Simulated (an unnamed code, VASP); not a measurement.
## RbCaZnC6N6: VASP beside the unnamed code

```
Rb Ca Zn C N
1.0
     0.00000    5.73040    5.73040
     5.73040    0.00000    5.73040
     5.73040    5.73040    0.00000
Rb Ca Zn C N
1 1 1 6 6
Cartesian
  8.5956 8.5956 8.5956
  5.7304 5.7304 5.7304
  0.0000 0.0000 0.0000
  2.1375 5.7304 5.7304
  5.7304 5.7304 2.1375
  5.7304 9.3233 5.7304
  9.3233 5.7304 5.7304
  5.7304 5.7304 9.3233
  5.7304 2.1375 5.7304
  3.3050 5.7304 5.7304
  5.7304 5.7304 3.3050
  5.7304 8.1558 5.7304
  8.1558 5.7304 5.7304
  5.7304 5.7304 8.1558
  5.7304 3.3050 5.7304
```

Alike in both runs: functional PBE; k mesh 4 × 4 × 4; occupations gaussian, width 0.1 eV; no spin polarisation.

The unnamed code relaxed the structure, and its values are those at the end. VASP's run is a single point on that final structure, the one shown.

|  | VASP | unnamed code |
| --- | --- | --- |
| version | VASP 6.6.1 | unnamed code |
| potentials or method | VASP PAW PBE potentials, release 64 (Rb_sv, Ca_sv, Zn, C, N) | scalar-relativistic, plane waves, PAW |
| plane-wave cutoff (eV) | 520 | 420 |
| valence electrons in the cell | 85 | 85 |

```tsv
	VASP	unnamed code	unnamed code less VASP
pressure (GPa)	0.7	0.3	-0.41
rms of the force components (eV/Å)	0.218	0.013	-0.2045
```

With one functional, cell and mesh, what is left measures potentials, basis and numerics.

Noted on VASP's run: the standard files for N, O and F lose accuracy on very short bonds.

Cost of the runs:

|  | VASP | unnamed code |
| --- | --- | --- |
| wall time | not given | 95 s |
| run on | 1 core | 1 thread |
| processor | Intel Xeon 6975P-C (Granite Rapids) | Intel Xeon Platinum 8488C (Sapphire Rapids) |
| launch command | `mpirun -np 1 vasp_std > vasp.out` | `dft run input.yaml --threads 1 --pin off --max-ram 2560MiB --backend cpu --events-out ev --progress --plain --runs-dir out` |

Each run was timed once on a host shared with other jobs, which can slow it. The unnamed code's time covers its whole relaxation, of 8 steps. The unnamed code was a development build.
